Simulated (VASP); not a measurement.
# SnO (P4/nmm) in VASP: a series of runs, part 2 of 2

VASP 6.6.1. The steps go on from the part before.

## Step 4: Single point, b88 exchange, pbe correlation

This run uses another cell than the first one, of 18.12 Å³/atom.

INCAR reads:

```
PREC = Accurate ; ENCUT = 1340
EDIFF = 1E-6 ; ISMEAR = -1
SIGMA = 0.05 ; LREAL = F
LASPH = T ; NELM = 120
ALGO = Normal ; ISIF = 2
LWAVE = F ; LCHARG = F
GGA = LIBXC ; LIBXC1 = GGA_X_B88
LIBXC2 = GGA_C_PBE ; NBANDS = 28
GGA_COMPAT = F
```

KPOINTS reads:

```
Automatic mesh
0
Gamma
  7 7 6
```

POSCAR reads:

```
SnO
1.0
    3.8389522158      0.0000000000      0.0000000000
    0.0000000000      3.8389522158      0.0000000000
    0.0000000000      0.0000000000      4.9192779074
Sn O
2 2
Direct
    0.5000000000      0.0000000000      0.7646261400
    0.0000000000      0.5000000000      0.2353738600
    0.0000000000      0.0000000000      0.0000000000
    0.5000000000      0.5000000000      0.0000000000
```

Potentials or basis: VASP PAW PBE potentials, release 64 (Sn_d, O_h).

Run with:

```
cat potpaw_PBE.64/Sn_d/POTCAR potpaw_PBE.64/O_h/POTCAR > POTCAR
mpirun -np 1 vasp_std > vasp.out
```

OUTCAR:

```text
PREC = Accurate
   ENCUT = 1340
   EDIFF = 1E-6
   ISMEAR = -1
   LREAL = F
   LASPH = T
   NELM = 120
   ISIF = 2
   GGA = LIBXC

 ion  position               nearest neighbor table
   1  0.500  0.000  0.765-   3 2.24   4 2.24   4 2.24   3 2.24   2 3.57   2 3.57   2 3.57   2 3.57

   2  0.000  0.500  0.235-   3 2.24   4 2.24   3 2.24   4 2.24   1 3.57   1 3.57   1 3.57   1 3.57

   3  0.000  0.000  0.000-   1 2.24   2 2.24   2 2.24   1 2.24
   4  0.500  0.500  0.000-   1 2.24   2 2.24   1 2.24   2 2.24

  LATTYP: Found a simple tetragonal cell.
 ALAT       =     3.8389522158
 C/A-ratio  =     1.2814116016

  Lattice vectors:

 A1 = (   3.8389522158,   0.0000000000,   0.0000000000)
 A2 = (   0.0000000000,   3.8389522158,   0.0000000000)
 A3 = (   0.0000000000,   0.0000000000,   4.9192779074)

Analysis of symmetry for initial positions (statically):
=====================================================================
 Subroutine PRICEL returns:
 Original cell was already a primitive cell.

 Routine SETGRP: Setting up the symmetry group for a
 simple tetragonal supercell.

 Subroutine GETGRP returns: Found 16 space group operations
 (whereof  8 operations were pure point group operations)
 out of a pool of 16 trial point group operations.

The static configuration has the point symmetry D_2d.
 The point group associated with its full space group is D_4h.

Analysis of symmetry for dynamics (positions and initial velocities):
=====================================================================
 Subroutine PRICEL returns:
 Original cell was already a primitive cell.

 Routine SETGRP: Setting up the symmetry group for a
 simple tetragonal supercell.
[... 122 lines left out ...]
   NUPDOWN=      -1.0000    fix difference up-down
   EMIN   =  10.00;   EMAX   =-10.00  energy-range for DOS
   EFERMI =   0.00;   METHOD = LEGACY
   ISMEAR =    -1;   SIGMA  =   0.05  broadening in eV -4-tet -1-fermi 0-gaus
   EFERMI_NEDOS =   21; number of points for ismear=-14 and -15
   IALGO  =     38    algorithm
   IMIX   =      4    mixing-type and parameters
     AMIX     =   0.40;   BMIX     =  1.00
     AMIX_MAG =   1.60;   BMIX_MAG =  1.00
  volume/ion in A,a.u.               =      18.12       122.31
  Fermi-wavevector in a.u.,A,eV,Ry     =   1.342721  2.537375 24.529953  1.802901
  Thomas-Fermi vector in A             =   2.470853
   LORBIT       =      0    0 simple, 1 ext, 2 COOP (PROOUT), +10 PAW based schemes
   GGA     = LIBXC    functional components
   LHFCALC =     F    Hartree Fock is set to
   AEXX    =    0.0000 exact exchange contribution
   IVDW    =     0    specifies the selected vdW correction
   LEPSILON=     F    determine dielectric tensor
   LRPA    =     F    only Hartree local field effects (RPA)
 non-spin polarized calculation
  energy-cutoff  :     1340.00
  volume of cell :       72.50
 maximum number of plane-waves:      8133
 NGX is ok and might be reduce to    48

 number of electron      40.0000003 magnetization

 Free energy of the ion-electron system (eV)
  ---------------------------------------------------
  ext. energy  EPLUGINS =         0.00000000
  ---------------------------------------------------
  free energy    TOTEN  =       -22.19271077 eV

  energy without entropy =      -22.19257168  energy(sigma->0) =      -22.19264122

 E-fermi :   7.0870     XC(G=0): -10.1138

 val. band max:        6.8544914381   @ k =   0.0000   0.0000   0.0000
 cond. band min:       7.3261679981   @ k =   0.4286   0.4286   0.0000
 fundamental gap:      0.4716765600
 Fermi energy:         7.0869756390

 k-point     1 :       0.0000    0.0000    0.0000
  band No.  band energies     occupation
      1     -15.0290      2.00000
      2     -14.6354      2.00000
      3     -14.6344      2.00000
      4     -14.6344      2.00000
      5     -14.5983      2.00000
      6     -14.5864      2.00000
[... 733 lines left out ...]
     27      15.6844      0.00000
     28      16.5369      0.00000

 [... further k-points ...]

------------------------ aborting loop because EDIFF is reached ----------------------------------------

  FORCE on cell =-STRESS in cart. coord.  units (eV):
  Direction    XX          YY          ZZ          XY          YZ          ZX
  --------------------------------------------------------------------------------------
  -------------------------------------------------------------------------------------
  Total        0.7612994      0.7612994      0.5980408      0.0000000      0.0000000      0.0000000
  in kB       16.8243898     16.8243898     13.2164433      0.0000000      0.0000000      0.0000000
  external PRESSURE =      15.6217410 kB  Pullay stress =       0.0000000 kB

 VOLUME and BASIS-vectors are now :
 -----------------------------------------------------------------------------
  energy-cutoff  :     1340.00
  volume of cell :       72.50
      direct lattice vectors                 reciprocal lattice vectors
     3.838952216  0.000000000  0.000000000     0.260487743  0.000000000  0.000000000
     0.000000000  3.838952216  0.000000000     0.000000000  0.260487743  0.000000000
     0.000000000  0.000000000  4.919277907     0.000000000  0.000000000  0.203281868

 POSITION                                       TOTAL-FORCE (eV/Angst)
 -----------------------------------------------------------------------------------
      1.91948      0.00000      3.76141        -0.000000      0.000000     -0.138434
      0.00000      1.91948      1.15787         0.000000      0.000000      0.138434
      0.00000      0.00000      0.00000         0.000000      0.000000      0.000000
      1.91948      1.91948      0.00000         0.000000     -0.000000      0.000000
 -----------------------------------------------------------------------------------
    total drift:                                0.000000      0.000000     -0.000000

  FREE ENERGIE OF THE ION-ELECTRON SYSTEM (eV)
  ---------------------------------------------------
  free  energy   TOTEN  =       -22.1927107690 eV

  energy  without entropy=      -22.1925716795  energy(sigma->0) =      -22.19264122
```

Wall time 4.7 min (1 thread of Intel Xeon Platinum 8259CL at 2.50GHz (Skylake/Cascade Lake), shared host); peak memory 0.53 GiB.

What came out:

- Free energy: -22.1927 eV
- Pressure: 1.6 GPa
- Largest force: 0.138 eV/Å
- Band gap on the k mesh: 0.47 eV (least direct gap 2.03 eV)

Forces on the atoms (eV/Å):
```
Sn   0.000  0.000 -0.138
Sn   0.000  0.000  0.138
O    0.000  0.000  0.000
O    0.000  0.000  0.000
```

Stress tensor (GPa, compression positive):
```
1.68 0.00 0.00
0.00 1.68 0.00
0.00 0.00 1.32
```

Levels at points of the mesh, in eV from the valence-band top:
| k point | band 16 | band 17 | band 18 | band 19 | band 20 | band 21 | band 22 | band 23 | band 24 | band 25 |
| --- | --- | --- | --- | --- | --- | --- | --- | --- | --- | --- |
| (0.00, 0.00, 0.00) | -6.03 | -3.31 | -3.02 | -3.02 | 0.00 | 2.03 | 4.31 | 4.74 | 4.74 | 5.66 |
| (0.00, 0.00, 0.50) | -3.37 | -3.24 | -3.03 | -3.03 | -2.08 | 1.73 | 3.08 | 3.08 | 3.71 | 7.88 |

Caveat: semilocal functionals underestimate gaps, and a narrow one can read as zero; the PAW data sets were made with another functional, which shifts forces and pressure a little; spin-orbit coupling is left out, which moves the levels of the heavy elements. A k mesh can miss the band edges.

## Step 5: Single point, PBE, non-collinear spin, zero start, spin-orbit coupling

This run uses another cell than the first one, of 16.70 Å³/atom.

INCAR reads:

```
SYSTEM = SnO
  PREC = Accurate
  ENCUT = 520
  EDIFF = 1E-7
  ISMEAR = -1
  SIGMA = 0.05
  LREAL = .False.
  LASPH = .True.
  NELM = 150
  ALGO = Normal
  ISIF = 2
  LWAVE = .False.
  LCHARG = .False.
  MAGMOM = 0 0 0 0 0 0 0 0 0 0 0 0
  LORBIT = 11
  LSORBIT = .True.
  GGA_COMPAT = .False.
  LORBMOM = .True.
  GGA = PE
  NBANDS = 54
```

KPOINTS reads:

```
Automatic mesh
0
Gamma
  7 7 6
  0 0 0
```

POSCAR reads:

```
SnO
1.0
    3.7358428604      0.0000000000      0.0000000000
    0.0000000000      3.7358428604      0.0000000000
    0.0000000000      0.0000000000      4.7871523832
Sn O
2 2
Direct
    0.5000000000      0.0000000000      0.7646261400
    0.0000000000      0.5000000000      0.2353738600
    0.0000000000      0.0000000000      0.0000000000
    0.5000000000      0.5000000000      0.0000000000
```

Potentials or basis: VASP PAW PBE potentials, release 64 (Sn_d, O).

Run with:

```
cat potpaw_PBE.64/Sn_d/POTCAR potpaw_PBE.64/O/POTCAR > POTCAR
mpirun -np 1 vasp_ncl > vasp.out
```

Run time: 8.6 min. Hardware: 1 thread of AMD EPYC 7R13, shared host; peak memory 0.37 GiB.

It converged, with:

```
Free energy                                           : -22.5666 eV
Pressure                                              : 10.9 GPa
Largest force                                         : 1.425 eV/Å
Net moment                                            : 0.00 μB per cell
Valence electrons inside the program's atomic spheres : Sn 12.20; O 5.05
```

Forces on the atoms (eV/Å):
```
Sn   0.000  0.000 -1.425
Sn   0.000  0.000  1.425
O    0.000  0.000  0.000
O    0.000  0.000  0.000
```

Stress tensor (GPa, compression positive):
```
11.79  0.00  0.00
 0.00 11.79  0.00
 0.00  0.00  9.13
```

Moments on the atoms (μB; x, y, z):
```
Sn  0.00 0.00 0.00
Sn  0.00 0.00 0.00
O   0.00 0.00 0.00
O   0.00 0.00 0.00
```

Caveat: the cell stands under pressure; forces of over 1 eV/Å act on the atoms, so gaps and moduli don't describe the material at rest.

## Step 6: Overview

| level | potentials or basis | spin | cell | cutoff (eV) | gap on the mesh (eV) | pressure (GPa) | largest force (eV/Å) |
| --- | --- | --- | --- | --- | --- | --- | --- |
| b88 exchange, pbe correlation | VASP PAW PBE potentials, release 64 (Sn_d, O_h) | off | a = 3.864, b = 3.864, c = 4.951 Å, 4 atoms | 1340 | 0.54 | -0.2 | 0.12 |
| revPBE+D4 | VASP PAW PBE potentials, release 64 (Sn_d, O_h) | off | a = 3.839, b = 3.839, c = 4.919 Å, 4 atoms | 1340 | 0.45 | 0.0 | 0.34 |
| b88 exchange, pbe correlation | VASP PAW PBE potentials, release 64 (Sn_d, O_h) | off | a = 3.839, b = 3.839, c = 4.919 Å, 4 atoms | 1340 | 0.47 | 1.6 | 0.14 |
| PBE | VASP PAW PBE potentials, release 64 (Sn_d, O) | non-collinear, zero start, SOC | a = 3.736, b = 3.736, c = 4.787 Å, 4 atoms | 520 | - | 10.9 | 1.43 |

Alike in all rows: task single point; k mesh 7 × 7 × 6; smearing fermi-dirac 0.05 eV.

Caveats: semilocal functionals underestimate gaps, and a narrow one can read as zero (at least some runs); the PAW data sets were made with another functional, which shifts forces and pressure a little (at least some runs); spin-orbit coupling is left out, which moves the levels of the heavy elements (at least some runs); the cell stands under pressure (at least some runs); forces of over 1 eV/Å act on the atoms, so gaps and moduli don't describe the material at rest (at least some runs).

Absolute energies hang on the potentials; compare differences alone.
